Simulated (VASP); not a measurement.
Wanted: the native input for a VASP 6.6.1 run.

* Task: single point
* Functional: PBEsol
* Potentials or basis: VASP PAW PBE potentials, release 64 (Al, P)
* Cutoff: 500 eV
* k mesh: 8 × 8 × 8
* Occupations: gaussian, width 0.01 eV
* Spin: no spin polarisation
* Dipole correction: no
* Further INCAR settings: ALGO = Normal; EDIFF = 1e-06; NBANDS = 11

The structure of AlP lies in POSCAR:

```
AlP
1.0
    0.0000000000      2.7351224707      2.7351224707
    2.7351224707      0.0000000000      2.7351224707
    2.7351224707      2.7351224707      0.0000000000
Al P
1 1
Direct
   -0.0018280717     -0.0018280717     -0.0018280717
    0.7500000000      0.7500000000      0.7500000000
```

This cell differs from its parent crystal: atom 1 moved by [-0.01, -0.01, -0.01] A.

The input as run:

INCAR

```
PREC = Accurate ; ENCUT = 500
EDIFF = 1E-6 ; ISMEAR = 0
SIGMA = 0.01 ; LREAL = F
LASPH = T ; NELM = 120
ALGO = Normal ; ISIF = 2
LWAVE = F ; LCHARG = T
GGA = PS ; LELF = T
LVHAR = T ; NBANDS = 11
GGA_COMPAT = F
```

KPOINTS

```
Automatic mesh
0
Gamma
  8 8 8
```

Potentials or basis: VASP PAW PBE potentials, release 64 (Al, P).

The run is started by

```sh
$ cat potpaw_PBE.64/Al/POTCAR potpaw_PBE.64/P/POTCAR > POTCAR
$ mpirun -np 1 vasp_std > vasp.out
```

It gave:

```json
{"Pressure": "0.1 GPa", "Largest force": "0.178 eV/Å", "Band gap on the k mesh": "1.42 eV (least direct gap 3.13 eV)"}
```

Caveat: the cell differs from its parent crystal (atom 1 moved by [-0.01, -0.01, -0.01] A); the PAW data sets were made with another functional, which shifts forces and pressure a little.

Run time: 15 s on 1 thread of Intel(R) Xeon(R) Platinum 8375C CPU @ 2.90GHz (Ice Lake), on a shared host, peak memory 0.16 GiB.
